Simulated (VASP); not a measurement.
Write the native input for VASP 6.6.1 that does the following.

```
Task                   : single point
Functional             : LDA
Potentials or basis    : VASP PAW LDA potentials, release 64 (Ag)
Cutoff                 : 500 eV
k mesh                 : 7 × 7 × 7
Occupations            : fermi-dirac, width 0.05 eV
Spin                   : no spin polarisation
Dipole correction      : no
Further INCAR settings : ALGO = Normal; EDIFF = 1e-06; NBANDS = 30
```

The structure of Ag lies in POSCAR:

```
Ag
1.0
    4.0001252562      0.0000000000      0.0000000000
    0.0000000000      4.0001252562      0.0000000000
    0.0000000000      0.0000000000      4.0001252562
Ag
4
Direct
    0.0000000000      0.0000000000      0.0000000000
    0.0000000000      0.5000000000      0.5000000000
    0.5000000000      0.0000000000      0.5000000000
    0.5000000000      0.5000000000      0.0000000000
```

One way to write it, as run:

INCAR

```
ALGO = Normal
EDIFF = 1E-6
ENCUT = 500
GGA = CA
GGA_COMPAT = False
ISIF = 2
ISMEAR = -1
LASPH = True
LCHARG = False
LREAL = False
LWAVE = False
NBANDS = 30
NELM = 120
PREC = Accurate
SIGMA = 0.05
```

KPOINTS

```
k-points
0
Gamma
  7 7 7
```

Potentials or basis: VASP PAW LDA potentials, release 64 (Ag).

The run is started by

```console
$ cat potpaw_LDA.64/Ag/POTCAR > POTCAR
$ mpirun -np 1 vasp_std > vasp.out
```

It gave:

```yaml
Pressure: 0.2 GPa
Band_gap_on_the_k_mesh: zero (bands 22 and 23 overlap by 1.90 eV)
```

Run time: 24 s on 1 thread of Intel(R) Xeon(R) Processor (Emerald Rapids) (shared host), peak memory 0.15 GiB.
